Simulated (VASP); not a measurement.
Input of a VASP 6.6.1 run:

File INCAR:

```
SYSTEM = Mn
ALGO = Fast ; EDIFF = 1E-6
EDIFFG = -0.01 ; ENCUT = 600
GGA = PE ; IBRION = 2
ISIF = 4 ; ISMEAR = 0
LASPH = .True. ; LCHARG = .False.
LREAL = .False. ; LWAVE = .False.
NELM = 60 ; NSW = 50
PREC = Accurate ; SIGMA = 0.1
```

Contents of KPOINTS:

```
k-points
0
Gamma
  21 21 10
  0 0 0
```

POSCAR

```
Mn
1.0
    2.4561976889      0.0000000000      0.0000000000
   -1.2280988444      2.1271295953      0.0000000000
    0.0000000000      0.0000000000      3.9750073867
Mn
2
Direct
    0.6666666667      0.3333333333      0.7500000000
    0.3333333333      0.6666666667      0.2500000000
```

Potentials or basis: VASP PAW PBE potentials, release 64 (Mn_pv).

Command:

```console
$ cat potpaw_PBE.64/Mn_pv/POTCAR > POTCAR
$ mpirun -np 1 vasp_std > vasp.out
```

Task: Estimate the band gap on the k mesh.

Result: Zero (bands 13 and 14 overlap by 2.26 eV).

Stress tensor (GPa, compression positive):
```
9.03 0.00 0.00
0.00 9.03 0.00
0.00 0.00 8.80
```

Caveat: the run has no spin polarisation. Spin polarisation is off, so any magnetic state and its effect on volume and gap are missing.

Cost: the PBE cell relaxation behind this (2 atoms in its input) took 58 s (wall time) on one MPI rank of AMD EPYC 9R45 (Zen 5). The host was shared with other jobs.
